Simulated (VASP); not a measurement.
# Ru (Im-3m) in VASP: relaxation of cell and atoms with PBE

Aim: the relaxation of cell and atoms of Ru with PBE.

All numbers are computed with VASP 6.6.1; they aren't measurements. Logs are shortened: lines on timing, memory, paths and dates and some standing lists are left out, and cuts for length are marked.

**1. The cell of the first run**

Symmetry: Im-3m, No. 229, cubic system. Conventional cell: a = 3.020 Å, b = 3.020 Å, c = 3.020 Å, α = 90.00°, β = 90.00°, γ = 90.00°. Ru (site symmetry m-3m) has 14 Ru at 2.62 to 3.02 Å within 3.4 Å.

This isn't the form of Ru at room conditions, which is hcp.

**2. Relaxation of cell and atoms, PBE**

Input file INCAR:

```
PREC = Accurate
ENCUT = 500
EDIFF = 1E-7
ISMEAR = -1
SIGMA = 0.05
LREAL = F
LASPH = T
NELM = 120
ALGO = Normal
ISIF = 3
LWAVE = F
LCHARG = F
GGA = PE
IBRION = 2
NSW = 60
EDIFFG = -0.005
GGA_COMPAT = F
NELMIN = 4
```

Input file KPOINTS:

```
regular mesh
0
Gamma
  22 22 22
```

Input file POSCAR:

```
Ru
1.0
   -1.5098609582      1.5098609582      1.5098609582
    1.5098609582     -1.5098609582      1.5098609582
    1.5098609582      1.5098609582     -1.5098609582
Ru
1
Direct
    0.0000000000      0.0000000000      0.0000000000
```

Potentials or basis: VASP PAW PBE potentials, release 64 (Ru_pv).

Run with:

```console
> cat potpaw_PBE.64/Ru_pv/POTCAR > POTCAR
> mpirun -np 1 vasp_std > vasp.out
```

OUTCAR:

```text
PREC = Accurate
   ENCUT = 500
   EDIFF = 1E-7
   ISMEAR = -1
   LREAL = F
   LASPH = T
   NELM = 120
   ISIF = 3
   GGA = PE
   IBRION = 2
   NSW = 60
   EDIFFG = -0.005
   NELMIN = 4

 ion  position               nearest neighbor table
   1  0.000  0.000  0.000-

  LATTYP: Found a body centered cubic cell.
 ALAT       =     3.0197219164

  Lattice vectors:

 A1 = (  -1.5098609582,   1.5098609582,   1.5098609582)
 A2 = (   1.5098609582,  -1.5098609582,   1.5098609582)
 A3 = (   1.5098609582,   1.5098609582,  -1.5098609582)

Analysis of symmetry for initial positions (statically):
=====================================================================
 Subroutine PRICEL returns:
 Original cell was already a primitive cell.

 Routine SETGRP: Setting up the symmetry group for a
 body centered cubic supercell.

 Subroutine GETGRP returns: Found 48 space group operations
 (whereof 48 operations were pure point group operations)
 out of a pool of 48 trial point group operations.

The static configuration has the point symmetry O_h .

Analysis of symmetry for dynamics (positions and initial velocities):
=====================================================================
 Subroutine PRICEL returns:
 Original cell was already a primitive cell.

 Routine SETGRP: Setting up the symmetry group for a
 body centered cubic supercell.

 Subroutine GETGRP returns: Found 48 space group operations
 (whereof 48 operations were pure point group operations)
 out of a pool of 48 trial point group operations.

The dynamic configuration has the point symmetry O_h .

 Subroutine INISYM returns: Found 48 space group operations
 (whereof 48 operations are pure point group operations),
 and found     1 'primitive' translations

----------------------------------------------------------------------------------------

                                     Primitive cell

  volume of cell :      13.7680

  direct lattice vectors                    reciprocal lattice vectors
    -1.509860958  1.509860958  1.509860958     0.000000000  0.331156321  0.331156321
     1.509860958 -1.509860958  1.509860958     0.331156321  0.000000000  0.331156321
     1.509860958  1.509860958 -1.509860958     0.331156321  0.331156321  0.000000000

  length of vectors
     2.615155892  2.615155892  2.615155892     0.468325760  0.468325760  0.468325760

  position of ions in fractional coordinates (direct lattice)
     0.000000000  0.000000000  0.000000000

  ion indices of the primitive-cell ions
   primitive index   ion index
                 1           1

----------------------------------------------------------------------------------------

 KPOINTS: regular mesh

Automatic generation of k-mesh.
 Grid dimensions read from file:
 generate k-points for:   22   22   22

 Generating k-lattice:

  Cartesian coordinates                     Fractional coordinates (reciprocal lattice)
     0.000000000  0.015052560  0.015052560     0.045454545  0.000000000  0.000000000
     0.015052560  0.000000000  0.015052560     0.000000000  0.045454545  0.000000000
     0.015052560  0.015052560  0.000000000     0.000000000  0.000000000  0.045454545

  Length of vectors
     0.021287535  0.021287535  0.021287535

  Shift w.r.t. Gamma in fractional coordinates (k-lattice)
     0.000000000  0.000000000  0.000000000

 Subroutine IBZKPT returns following result:
 ===========================================

 Found    328 irreducible k-points:

 Following reciprocal coordinates:
            Coordinates               Weight
  0.000000  0.000000  0.000000      1.000000
  0.045455  0.000000  0.000000     12.000000
  0.090909  0.000000  0.000000     12.000000
  0.136364  0.000000  0.000000     12.000000
  0.181818  0.000000  0.000000     12.000000
  0.227273  0.000000  0.000000     12.000000
[... 16 lines left out ...]
  0.090909  0.090909  0.000000     24.000000
  0.136364  0.090909  0.000000     48.000000
 [... further k-points ...]
   k-points           NKPTS =    328   k-points in BZ     NKDIM =    328   number of bands    NBANDS=     11
   number of dos      NEDOS =    301   number of ions     NIONS =      1
   total plane-waves  NPLWV =   8000
   dimension x,y,z NGX =    20 NGY =   20 NGZ =   20
   dimension x,y,z NGXF=    40 NGYF=   40 NGZF=   40
   ions per type =               1
   NGX,Y,Z   is equivalent  to a cutoff of  12.71, 12.71, 12.71 a.u.
   NGXF,Y,Z  is equivalent  to a cutoff of  25.43, 25.43, 25.43 a.u.
 SYSTEM =  unknown system
   PREC   = accura    normal or accurate (medium, high low for compatibility)
   ISTART =      0    job   : 0-new  1-cont  2-samecut
   ICHARG =      2    charge: 1-file 2-atom 10-const
   ISPIN  =      1    spin polarized calculation?
   LNONCOLLINEAR =      F non collinear calculations
   LSORBIT =      F    spin-orbit coupling
   LASPH  =      T    aspherical Exc in radial PAW
   ENCUT  =  500.0 eV  36.75 Ry    6.06 a.u.   4.77  4.77  4.77*2*pi/ulx,y,z
   NELM   =    120;   NELMIN=  4; NELMDL= -5     # of ELM steps
   EDIFF  = 0.1E-06   stopping-criterion for ELM
   LREAL  =      F    real-space projection
   EDIFFG = -.5E-02   stopping-criterion for IOM
   NSW    =     60    number of steps for IOM
   IBRION =      2    ionic relax: 0-MD 1-quasi-New 2-CG
   NFREE  =      1    steps in history (QN), initial steepest desc. (CG)
   ISIF   =      3    stress and relaxation
   ISYM   =      2    0-nonsym 1-usesym 2-fastsym
   POTIM  = 0.5000    time-step for ionic-motion
   TEBEG  =    0.0;   TEEND  =   0.0 temperature during run
   PSTRESS=    0.0 pullay stress
   NELECT =      14.0000    total number of electrons
   NUPDOWN=      -1.0000    fix difference up-down
   EMIN   =  10.00;   EMAX   =-10.00  energy-range for DOS
   EFERMI =   0.00;   METHOD = LEGACY
   ISMEAR =    -1;   SIGMA  =   0.05  broadening in eV -4-tet -1-fermi 0-gaus
   EFERMI_NEDOS =   21; number of points for ismear=-14 and -15
   IALGO  =     38    algorithm
   IMIX   =      4    mixing-type and parameters
     AMIX     =   0.40;   BMIX     =  1.00
     AMIX_MAG =   1.60;   BMIX_MAG =  1.00
  volume/ion in A,a.u.               =      13.77        92.91
  Fermi-wavevector in a.u.,A,eV,Ry     =   1.646243  3.110948 36.873358  2.710115
  Thomas-Fermi vector in A             =   2.735904
   LORBIT       =      0    0 simple, 1 ext, 2 COOP (PROOUT), +10 PAW based schemes
   GGA     = PE    functional components
   LHFCALC =     F    Hartree Fock is set to
   AEXX    =    0.0000 exact exchange contribution
   IVDW    =     0    specifies the selected vdW correction
   LEPSILON=     F    determine dielectric tensor
   LRPA    =     F    only Hartree local field effects (RPA)
 conjugate gradient relaxation of ions
 non-spin polarized calculation
  energy-cutoff  :      500.00
  volume of cell :       13.77
 maximum number of plane-waves:       370
   NGX =  9   NGY =  9   NGZ =  9

--------------------------------------- Ionic step        1  -------------------------------------------

 number of electron      13.9999996 magnetization

 Free energy of the ion-electron system (eV)
  ---------------------------------------------------
  ext. energy  EPLUGINS =         0.00000000
  ---------------------------------------------------
  free energy    TOTEN  =        -8.60205432 eV

  energy without entropy =       -8.58626140  energy(sigma->0) =       -8.59415786

------------------------ aborting loop because EDIFF is reached ----------------------------------------

  FORCE on cell =-STRESS in cart. coord.  units (eV):
  Direction    XX          YY          ZZ          XY          YZ          ZX
  --------------------------------------------------------------------------------------
  -------------------------------------------------------------------------------------
  Total        0.8604688      0.8604688      0.8604688      0.0000000      0.0000000      0.0000000
  in kB      100.1324499    100.1324499    100.1324499      0.0000000      0.0000000      0.0000000
  external PRESSURE =     100.1324499 kB  Pullay stress =       0.0000000 kB
[... 86 lines left out ...]
  FREE ENERGIE OF THE ION-ELECTRON SYSTEM (eV)
  ---------------------------------------------------
  free  energy   TOTEN  =        -8.6159574793 eV

  energy  without entropy=       -8.5992740935  energy(sigma->0) =       -8.60761579

[... ionic steps 4 to 13 ...]

--------------------------------------- Ionic step       14  -------------------------------------------

 number of electron      14.0000004 magnetization

------------------------ aborting loop because EDIFF is reached ----------------------------------------

  FORCE on cell =-STRESS in cart. coord.  units (eV):
  Direction    XX          YY          ZZ          XY          YZ          ZX
  --------------------------------------------------------------------------------------
  -------------------------------------------------------------------------------------
  Total        0.0071770      0.0071770      0.0071770     -0.0000000     -0.0000000     -0.0000000
  in kB        0.8083532      0.8083532      0.8083532     -0.0000000     -0.0000000     -0.0000000
  external PRESSURE =       0.8083532 kB  Pullay stress =       0.0000000 kB
[... 55 lines left out ...]
  energy  without entropy=       -8.5993275339  energy(sigma->0) =       -8.60765107

--------------------------------------- Ionic step       16  -------------------------------------------

 number of electron      14.0000004 magnetization

 Free energy of the ion-electron system (eV)
  ---------------------------------------------------
  ext. energy  EPLUGINS =         0.00000000
  ---------------------------------------------------
  free energy    TOTEN  =        -8.61597496 eV

  energy without entropy =       -8.59932394  energy(sigma->0) =       -8.60764945

 E-fermi :  12.1735     XC(G=0): -13.8190

 val. band max:       12.1659020282   @ k =   0.0909   0.0909   0.0000
 cond. band min:      12.1774397794   @ k =  -0.1818   0.3182   0.0455
 fundamental gap:      0.0115377512
 Fermi energy:        12.1734612342

 k-point     1 :       0.0000    0.0000    0.0000
  band No.  band energies     occupation
      1     -30.3943      2.00000
      2     -30.3943      2.00000
      3     -30.3943      2.00000
      4       4.2948      2.00000
      5       9.4302      2.00000
      6       9.4302      2.00000
      7       9.4302      2.00000
      8      12.0739      1.75994
      9      12.0739      1.75994
     10      22.7291      0.00000
     11      29.2927      0.00000
[... 309 lines left out ...]
 k-point    24 :       0.1364    0.0909    0.0000
  band No.  band energies     occupation
      1     -30.7159      2.00000
      2     -30.4806      2.00000
      3     -30.4189      2.00000
      4       5.7769      2.00000
      5       8.8988      2.00000
      6       9.1100      2.00000
      7      10.9341      2.00000
      8      11.4753      2.00000
      9      12.2385      0.42830
     10      22.7293      0.00000
     11      29.4220      0.00000

 [... further k-points ...]

------------------------ aborting loop because EDIFF is reached ----------------------------------------

  FORCE on cell =-STRESS in cart. coord.  units (eV):
  Direction    XX          YY          ZZ          XY          YZ          ZX
  --------------------------------------------------------------------------------------
  -------------------------------------------------------------------------------------
  Total        0.0014044      0.0014044      0.0014044      0.0000000      0.0000000     -0.0000000
  in kB        0.1581432      0.1581432      0.1581432      0.0000000      0.0000000     -0.0000000
  external PRESSURE =       0.1581432 kB  Pullay stress =       0.0000000 kB
[... 16 lines left out ...]
  FREE ENERGIE OF THE ION-ELECTRON SYSTEM (eV)
  ---------------------------------------------------
  free  energy   TOTEN  =        -8.6159749577 eV

  energy  without entropy=       -8.5993239403  energy(sigma->0) =       -8.60764945

 reached required accuracy - stopping structural energy minimisation
```

Run time: 4.4 min. Hardware: 1 thread of AMD EPYC (Zen 4), shared host; peak memory 0.14 GiB.

What came out:

```
Free energy                           : -8.6160 eV
Relaxed volume                        : 14.23 Å³/atom
Relaxed cell                          : a = 2.644 Å, b = 2.644 Å, c = 2.644 Å, α = 109.47°, β = 109.47°, γ = 109.47°
Space group after relaxing (to 0.1 Å) : Im-3m (No. 229)
Energy gained by relaxing             : 13.9 meV/atom
Ionic steps                           : 16
Pressure after relaxing               : 0.0 GPa
Band gap on the k mesh                : zero (bands 7 and 8 overlap by 3.48 eV)
```

Step by step:
```tsv
step	energy change (eV)	largest force (eV/Å)	pressure (GPa)	volume (Å³)
1	0.0000	0.0000	10.01	13.77
2	0.0770	0.0000	-20.12	15.55
3	-0.0139	0.0000	-0.26	14.25
4	-0.0139	0.0000	-0.07	14.23
5	-0.0139	0.0000	0.12	14.22
6	-0.0139	0.0000	0.11	14.22
7	-0.0139	0.0000	0.10	14.22
8	-0.0139	0.0000	0.10	14.22
9	-0.0139	0.0000	0.10	14.22
10	-0.0139	0.0000	0.10	14.22
11	-0.0139	0.0000	0.10	14.22
12	-0.0139	0.0000	0.10	14.22
13	-0.0139	0.0000	0.09	14.22
14	-0.0139	0.0000	0.08	14.22
15	-0.0139	0.0000	0.06	14.23
16	-0.0139	0.0000	0.02	14.23
```

Final structure:
```yaml
crystal:
  lattice:
    - [-1.52650, 1.52650, 1.52650]
    - [1.52650, -1.52650, 1.52650]
    - [1.52650, 1.52650, -1.52650]
  atoms:
    - { symbol: Ru, position: [0.00000, 0.00000, 0.00000] }
```

Levels at points of the mesh, in eV from the Fermi level:
| k point | band 3 | band 4 | band 5 | band 6 | band 7 | band 8 | band 9 | band 10 | band 11 |
| --- | --- | --- | --- | --- | --- | --- | --- | --- | --- |
| (0.00, 0.00, 0.00) | -42.57 | -7.88 | -2.74 | -2.74 | -2.74 | -0.10 | -0.10 | 10.56 | 17.12 |
| (0.50, 0.00, 0.00) | -42.57 | -6.03 | -4.45 | -0.12 | 0.34 | 1.16 | 2.34 | 9.98 | 10.56 |
| (0.50, 0.50, 0.50) | -43.22 | -6.10 | -6.10 | 1.74 | 1.74 | 1.74 | 9.21 | 9.21 | 9.21 |
